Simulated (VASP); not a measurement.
Al16HC, 18 atoms in the cell. The cell holds a slab with vacuum, 18 atoms: a = 5.728 Å, b = 5.728 Å, c = 18.075 Å, α = 90.00°, β = 90.00°, γ = 90.00°. 

```yaml
Program: VASP 6.6.1
Task: single point
Functional: PBE
Dispersion: D3(BJ)
Potentials_or_basis: VASP PAW PBE potentials, release 64 (Al, C, H)
Cutoff: 520 eV
k_mesh: 4 × 4 × 1
Occupations: fermi-dirac, width 0.15 eV
Spin: no spin polarisation
Dipole_correction: no
Further_INCAR_settings: LREAL = Auto; ALGO = Normal; EDIFF = 1e-06; NBANDS = 42
```

Potentials or basis: VASP PAW PBE potentials, release 64 (Al, C, H).

Command:

```console
$ cat potpaw_PBE.64/Al/POTCAR potpaw_PBE.64/C/POTCAR potpaw_PBE.64/H/POTCAR > POTCAR
$ mpirun -np 1 vasp_std > vasp.out
```

Hardware: 1 thread of AMD EPYC 9R45 96-Core Processor (Zen 5), on a shared host.

Task: Estimate the wall time of this run.

Result: Run time: 7.6 min on 1 thread of AMD EPYC 9R45 96-Core Processor (Zen 5), on a shared host, peak memory 0.67 GiB. Counts: scf iterations 21, k points 10.
